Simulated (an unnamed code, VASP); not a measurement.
**Na2IF: VASP beside the unnamed code**

```
F I Na
1.0
     2.05356    1.18562    6.72925
    -2.05356    1.18562    6.72925
     0.00000   -2.37125    6.72925
F I Na
1 1 2
Direct
  0.00000 0.00000 0.00000
  0.50000 0.50000 0.50000
  0.27134 0.27134 0.27134
  0.72866 0.72866 0.72866
```

Alike in both runs: task single point; functional PBE; k mesh 6 × 6 × 6; no spin polarisation.

|  | VASP | unnamed code |
| --- | --- | --- |
| version | VASP 6.6.1 | unnamed code |
| potentials or method | VASP PAW PBE potentials, release 64 (F, I, Na_pv) | plane waves, PAW |
| plane-wave cutoff (eV) | 520 | 420 |
| occupations | gaussian, width 0.01 eV | fixed |
| valence electrons in the cell | 28 | 42 |

|  | VASP | unnamed code | unnamed code less VASP |
| --- | --- | --- | --- |
| gap on the k mesh at the Fermi level (eV) | 1.88 | 1.88 | +0.005 |
| pressure (GPa) | -1.2 | -1.2 | +0.04 |
| traceless stress, the component that is largest in VASP (GPa) | 0.06 | 0.05 | -0.008 |
| rms of the force components (eV/Å) | 0.028 | 0.028 | +0.0003 |

Atom by atom the forces differ by 0.000 eV/Å (rms over components). VASP's potentials hold 28 valence electrons a cell and the unnamed code's 42, so a difference there can come from the potentials and not from the codes.

Neither program's run includes spin-orbit coupling.

How long it took:

- unnamed code: 2.1 s of wall time on 2 threads of an Arm Neoverse V2, started by `dft run input.yaml --threads 2 --pin off --max-ram 2764MiB --backend cpu --events-out ev --progress --plain --runs-dir out`.

Each time is that of a single run on a shared host, so it is rough. A time includes anything else that the run computed. The unnamed code was a development build.
